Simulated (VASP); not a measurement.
# LiBr (P1) in VASP: further runs

The runs below take LiBr through single point, with PBE.

Everything below comes from runs of VASP 6.6.1. Logs are shortened: lines on timing, memory, paths and dates and some standing lists are left out, and cuts for length are marked.

## (1) The cell of the first run

The typed cell holds 2 atoms: a = 3.890 Å, b = 3.890 Å, c = 3.890 Å, α = 60.00°, β = 60.00°, γ = 60.00°.

## (2) Single point, PBE

INCAR reads:

```
PREC = Accurate
ENCUT = 750
EDIFF = 1E-6
ISMEAR = 0
SIGMA = 0.01
LREAL = F
LASPH = T
NELM = 120
ALGO = Normal
ISIF = 2
LWAVE = F
LCHARG = F
GGA = PE
NBANDS = 12
GGA_COMPAT = F
```

KPOINTS reads:

```
regular mesh
0
Gamma
  3 3 3
```

POSCAR reads:

```
LiBr
1.0
    0.0000000000      2.7506500000      2.7506500000
    2.7506500000      0.0000000000      2.7506500000
    2.7506500000      2.7506500000      0.0000000000
Li Br
1 1
Direct
    0.0293938936      0.0041012877     -0.0008390682
    0.4974470218      0.4996437842      0.5000728791
```

Potentials or basis: VASP PAW PBE potentials, release 64 (Li_sv, Br).

The run is started by

```sh
$ cat potpaw_PBE.64/Li_sv/POTCAR potpaw_PBE.64/Br/POTCAR > POTCAR
$ mpirun -np 1 vasp_std > vasp.out
```

OUTCAR:

```text
PREC = Accurate
   ENCUT = 750
   EDIFF = 1E-6
   ISMEAR = 0
   LREAL = F
   LASPH = T
   NELM = 120
   ISIF = 2
   GGA = PE

 ion  position               nearest neighbor table
   1  0.029  0.004  0.999-   2 2.65   2 2.67
   2  0.497  0.500  0.500-   1 2.65   1 2.67

  LATTYP: Found a face centered cubic cell.
 ALAT       =     5.5013000000

  Lattice vectors:

 A1 = (   0.0000000000,   2.7506500000,   2.7506500000)
 A2 = (   2.7506500000,   0.0000000000,   2.7506500000)
 A3 = (   2.7506500000,   2.7506500000,   0.0000000000)

Analysis of symmetry for initial positions (statically):
=====================================================================
 Subroutine PRICEL returns:
 Original cell was already a primitive cell.

 Routine SETGRP: Setting up the symmetry group for a
 face centered cubic supercell.

 Subroutine GETGRP returns: Found  1 space group operations
 (whereof  1 operations were pure point group operations)
 out of a pool of 48 trial point group operations.

The static configuration has the point symmetry C_1 .

Analysis of symmetry for dynamics (positions and initial velocities):
=====================================================================
 Subroutine PRICEL returns:
 Original cell was already a primitive cell.

 Routine SETGRP: Setting up the symmetry group for a
 face centered cubic supercell.

 Subroutine GETGRP returns: Found  1 space group operations
 (whereof  1 operations were pure point group operations)
 out of a pool of 48 trial point group operations.

The dynamic configuration has the point symmetry C_1 .

 Subroutine INISYM returns: Found  1 space group operations
 (whereof  1 operations are pure point group operations),
 and found     1 'primitive' translations

----------------------------------------------------------------------------------------

                                     Primitive cell

  volume of cell :      41.6233

  direct lattice vectors                    reciprocal lattice vectors
     0.000000000  2.750650000  2.750650000    -0.181775217  0.181775217  0.181775217
     2.750650000  0.000000000  2.750650000     0.181775217 -0.181775217  0.181775217
     2.750650000  2.750650000  0.000000000     0.181775217  0.181775217 -0.181775217

  length of vectors
     3.890006535  3.890006535  3.890006535     0.314843911  0.314843911  0.314843911

  position of ions in fractional coordinates (direct lattice)
     0.029393894  0.004101288  0.999160932
     0.497447022  0.499643784  0.500072879

  ion indices of the primitive-cell ions
   primitive index   ion index
                 1           1
                 2           2

----------------------------------------------------------------------------------------

 KPOINTS: regular mesh

Automatic generation of k-mesh.
 Grid dimensions read from file:
 generate k-points for:    3    3    3

 Generating k-lattice:

  Cartesian coordinates                     Fractional coordinates (reciprocal lattice)
    -0.060591739  0.060591739  0.060591739     0.333333333  0.000000000  0.000000000
     0.060591739 -0.060591739  0.060591739     0.000000000  0.333333333  0.000000000
     0.060591739  0.060591739 -0.060591739     0.000000000  0.000000000  0.333333333

  Length of vectors
     0.104947970  0.104947970  0.104947970

  Shift w.r.t. Gamma in fractional coordinates (k-lattice)
     0.000000000  0.000000000  0.000000000

 Subroutine IBZKPT returns following result:
 ===========================================

 Found     14 irreducible k-points:

 Following reciprocal coordinates:
            Coordinates               Weight
  0.000000  0.000000  0.000000      1.000000
  0.333333  0.000000  0.000000      2.000000
  0.000000  0.333333  0.000000      2.000000
  0.000000  0.000000  0.333333      2.000000
  0.333333  0.333333  0.333333      2.000000
  0.333333  0.333333  0.000000      2.000000
  0.000000  0.333333  0.333333      2.000000
  0.333333  0.000000  0.333333      2.000000
 -0.333333  0.333333  0.000000      2.000000
  0.000000 -0.333333  0.333333      2.000000
  0.333333  0.000000 -0.333333      2.000000
  0.333333  0.333333 -0.333333      2.000000
 -0.333333  0.333333 -0.333333      2.000000
  0.333333 -0.333333 -0.333333      2.000000
   k-points           NKPTS =     14   k-points in BZ     NKDIM =     14   number of bands    NBANDS=     12
   number of dos      NEDOS =    301   number of ions     NIONS =      2
   total plane-waves  NPLWV =  46656
   dimension x,y,z NGX =    36 NGY =   36 NGZ =   36
   dimension x,y,z NGXF=    72 NGYF=   72 NGZF=   72
   ions per type =               1   1
   NGX,Y,Z   is equivalent  to a cutoff of  15.39, 15.39, 15.39 a.u.
   NGXF,Y,Z  is equivalent  to a cutoff of  30.77, 30.77, 30.77 a.u.
 SYSTEM =  unknown system
   PREC   = accura    normal or accurate (medium, high low for compatibility)
   ISTART =      0    job   : 0-new  1-cont  2-samecut
   ICHARG =      2    charge: 1-file 2-atom 10-const
   ISPIN  =      1    spin polarized calculation?
   LNONCOLLINEAR =      F non collinear calculations
   LSORBIT =      F    spin-orbit coupling
   LASPH  =      T    aspherical Exc in radial PAW
   ENCUT  =  750.0 eV  55.12 Ry    7.42 a.u.   8.69  8.69  8.69*2*pi/ulx,y,z
   NELM   =    120;   NELMIN=  2; NELMDL= -5     # of ELM steps
   EDIFF  = 0.1E-05   stopping-criterion for ELM
   LREAL  =      F    real-space projection
   EDIFFG = 0.1E-04   stopping-criterion for IOM
   NSW    =      0    number of steps for IOM
   IBRION =     -1    ionic relax: 0-MD 1-quasi-New 2-CG
   NFREE  =      0    steps in history (QN), initial steepest desc. (CG)
   ISIF   =      2    stress and relaxation
   ISYM   =      2    0-nonsym 1-usesym 2-fastsym
   POTIM  = 0.5000    time-step for ionic-motion
   TEBEG  =    0.0;   TEEND  =   0.0 temperature during run
   PSTRESS=    0.0 pullay stress
   NELECT =      10.0000    total number of electrons
   NUPDOWN=      -1.0000    fix difference up-down
   EMIN   =  10.00;   EMAX   =-10.00  energy-range for DOS
   EFERMI =   0.00;   METHOD = LEGACY
   ISMEAR =     0;   SIGMA  =   0.01  broadening in eV -4-tet -1-fermi 0-gaus
   EFERMI_NEDOS =   21; number of points for ismear=-14 and -15
   IALGO  =     38    algorithm
   IMIX   =      4    mixing-type and parameters
     AMIX     =   0.40;   BMIX     =  1.00
     AMIX_MAG =   1.60;   BMIX_MAG =  1.00
  volume/ion in A,a.u.               =      20.81       140.44
  Fermi-wavevector in a.u.,A,eV,Ry     =   1.017723  1.923217 14.092366  1.035760
  Thomas-Fermi vector in A             =   2.151140
   LORBIT       =      0    0 simple, 1 ext, 2 COOP (PROOUT), +10 PAW based schemes
   GGA     = PE    functional components
   LHFCALC =     F    Hartree Fock is set to
   AEXX    =    0.0000 exact exchange contribution
   IVDW    =     0    specifies the selected vdW correction
   LEPSILON=     F    determine dielectric tensor
   LRPA    =     F    only Hartree local field effects (RPA)
 non-spin polarized calculation
 Gauss-broadening in eV      SIGMA  =   0.01
  energy-cutoff  :      750.00
  volume of cell :       41.62
 maximum number of plane-waves:      1948
   NGX = 17   NGY = 17   NGZ = 17

 number of electron      10.0000000 magnetization

 Free energy of the ion-electron system (eV)
  ---------------------------------------------------
  ext. energy  EPLUGINS =         0.00000000
  ---------------------------------------------------
  free energy    TOTEN  =        -6.56483504 eV

  energy without entropy =       -6.56483504  energy(sigma->0) =       -6.56483504

 E-fermi :   0.4620     XC(G=0):  -8.4029

 val. band max:        0.3571916244   @ k =   0.0000   0.0000   0.0000
 cond. band min:       5.2771178064   @ k =   0.0000   0.0000   0.0000
 fundamental gap:      4.9199261821
 Fermi energy:         0.4619623403

 k-point     1 :       0.0000    0.0000    0.0000
  band No.  band energies     occupation
      1     -44.1081      2.00000
      2     -13.0729      2.00000
      3       0.3365      2.00000
      4       0.3544      2.00000
      5       0.3572      2.00000
      6       5.2771      0.00000
      7      10.7370      0.00000
      8      10.7504      0.00000
      9      10.8290      0.00000
     10      12.4758      0.00000
     11      12.6486      0.00000
     12      12.6769      0.00000

 k-point     2 :       0.3333    0.0000    0.0000
  band No.  band energies     occupation
      1     -44.1074      2.00000
      2     -12.7278      2.00000
      3      -1.9607      2.00000
      4       0.1332      2.00000
      5       0.1520      2.00000
      6       6.2100      0.00000
      7       8.9239      0.00000
      8       8.9367      0.00000
      9      10.8338      0.00000
     10      13.5420      0.00000
     11      13.7754      0.00000
     12      13.8727      0.00000

 k-point     3 :       0.0000    0.3333    0.0000
  band No.  band energies     occupation
      1     -44.1074      2.00000
      2     -12.7283      2.00000
      3      -1.9649      2.00000
      4       0.1423      2.00000
      5       0.1472      2.00000
      6       6.2010      0.00000
      7       8.9415      0.00000
      8       8.9618      0.00000
      9      10.8691      0.00000
     10      13.4322      0.00000
     11      13.7610      0.00000
     12      13.9186      0.00000
[... 136 lines left out ...]
 k-point    13 :      -0.3333    0.3333   -0.3333
  band No.  band energies     occupation
      1     -44.1069      2.00000
      2     -12.4626      2.00000
      3      -1.8572      2.00000
      4      -1.7511      2.00000
      5      -0.3262      2.00000
      6       7.0961      0.00000
      7       9.6145      0.00000
      8       9.9676      0.00000
      9      10.3903      0.00000
     10      12.7858      0.00000
     11      14.7604      0.00000
     12      16.3001      0.00000

 k-point    14 :       0.3333   -0.3333   -0.3333
  band No.  band energies     occupation
      1     -44.1069      2.00000
      2     -12.4622      2.00000
      3      -1.8503      2.00000
      4      -1.7492      2.00000
      5      -0.3364      2.00000
      6       7.0944      0.00000
      7       9.6306      0.00000
      8       9.9141      0.00000
      9      10.3714      0.00000
     10      12.8469      0.00000
     11      14.7742      0.00000
     12      16.3251      0.00000

------------------------ aborting loop because EDIFF is reached ----------------------------------------

  FORCE on cell =-STRESS in cart. coord.  units (eV):
  Direction    XX          YY          ZZ          XY          YZ          ZX
  --------------------------------------------------------------------------------------
  -------------------------------------------------------------------------------------
  Total        0.2228797      0.2764455      0.2971243      0.0000093     -0.0003420      0.0000770
  in kB        8.5791672     10.6410398     11.4370178      0.0003575     -0.0131658      0.0029632
  external PRESSURE =      10.2190750 kB  Pullay stress =       0.0000000 kB

 VOLUME and BASIS-vectors are now :
 -----------------------------------------------------------------------------
  energy-cutoff  :      750.00
  volume of cell :       41.62
      direct lattice vectors                 reciprocal lattice vectors
     0.000000000  2.750650000  2.750650000    -0.181775217  0.181775217  0.181775217
     2.750650000  0.000000000  2.750650000     0.181775217 -0.181775217  0.181775217
     2.750650000  2.750650000  0.000000000     0.181775217  0.181775217 -0.181775217

 POSITION                                       TOTAL-FORCE (eV/Angst)
 -----------------------------------------------------------------------------------
      2.75962      2.82919      0.09213        -0.003800     -0.037592     -0.046058
      2.74987      2.74383      2.74265         0.003800      0.037592      0.046058
 -----------------------------------------------------------------------------------
    total drift:                                0.000013     -0.000055     -0.000160

  FREE ENERGIE OF THE ION-ELECTRON SYSTEM (eV)
  ---------------------------------------------------
  free  energy   TOTEN  =        -6.5648350416 eV

  energy  without entropy=       -6.5648350416  energy(sigma->0) =       -6.56483504
```

Wall time 18 s (1 thread of Intel Xeon 8259CL, shared host); peak memory 0.2 GiB.

Results:

| Property | Result |
| --- | --- |
| Free energy | -6.5648 eV |
| Pressure | 1.0 GPa |
| Largest force | 0.060 eV/Å |
| Band gap on the k mesh | 4.92 eV |

Forces in eV/Å, atoms in the order of the input:
```
Li  -0.004 -0.038 -0.046
Br   0.004  0.038  0.046
```

Caveat: the k points lie up to 0.66 Å⁻¹ apart. A hybrid or GW would open this gap; PBE tends to underestimate it.

(Part 1 of 2 ends here.)
